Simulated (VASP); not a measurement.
GeSO, a slab with vacuum:

```
Ge O S
1.0
     3.22130    0.00000    0.00000
    -1.61065    2.78973    0.00000
     0.00000    0.00000   28.65269
Ge O S
1 1 1
Direct
  0.00000 0.00000 0.32001
  0.33333 0.66667 0.35096
  0.66667 0.33333 0.27135
```

This cell differs from its parent crystal: strain +2.0%.

Base run:

```yaml
Program: VASP 6.6.1
Functional: r2SCAN
Potentials_or_basis: VASP PAW PBE potentials, release 64 (Ge_d, O, S)
Cutoff: 520 eV
k_mesh: 12 × 12 × 1
Occupations: gaussian, width 0.01 eV
Spin: no spin polarisation
```

Its results: band gap on the k mesh 1.17 eV; largest force 0.028 eV/Å.

**Question.** The run is repeated on the same cell with these changes: functional from r2SCAN to PBE; occupations from gaussian, width 0.01 eV to fermi-dirac, width 0.02 eV. What comes out?

**Answer.** Band gap on the k mesh 0.82 eV; largest force 0.419 eV/Å.

Caveats: the PAW data sets were made with another functional, which shifts forces and pressure a little (at least some runs).

A k mesh can miss the band edges.

Wall times with 3 atoms in the input: PBE single point, 78 s; r2SCAN single point, 4.5 min. They ran on one MPI rank of Intel Xeon 6975P-C (Granite Rapids). Launch command: `mpirun -np 1 vasp_std > vasp.out`. Each time covers all that its run computed. The hosts were shared with other jobs, which can slow a run.
